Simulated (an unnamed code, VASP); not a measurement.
**LiCl in VASP and in the unnamed code**

```xyz
2
Lattice="0.0000 2.5421 2.5421 2.5421 0.0000 2.5421 2.5421 2.5421 0.0000" Properties=species:S:1:pos:R:3 pbc="T T T"
Li    0.0000    0.0000    0.0000
Cl    2.5421    2.5421    2.5421
```

Alike in both runs: task single point; functional LDA; k mesh 8 × 8 × 8; occupations gaussian, width 0.02 eV; no spin polarisation.

```csv
,VASP,unnamed code
version,VASP 6.6.1,unnamed code
potentials or method,"VASP PAW LDA potentials, release 64 (Li_sv, Cl), cutoff 520 eV","scalar-relativistic, plane waves, PAW"
valence electrons in the cell,10,10
```

```csv
,VASP,unnamed code,unnamed code less VASP
gap on the k mesh at the Fermi level (eV),6.16,6.15,-0.016
least direct gap on the mesh (eV),6.16,6.15,-0.016
```

LDA's correlation is that of Perdew and Zunger in VASP and of Perdew and Wang (1992) in the unnamed code.

Noted on VASP's run: the cutoff is short for stress, so the pressure is rough.

Cost of the runs:

- unnamed code: 0.85 s of wall time on 2 threads of an Intel Xeon Platinum 8488C (Sapphire Rapids), started by `dft run input.yaml --threads 2 --pin off --max-ram 5120MiB --backend cpu --events-out ev --progress --plain --runs-dir out`.

Each time is that of a single run on a host shared with other jobs, which can slow it. A run may also have computed things that aren't shown. The unnamed code was a development build. These times show the scale of the cost.
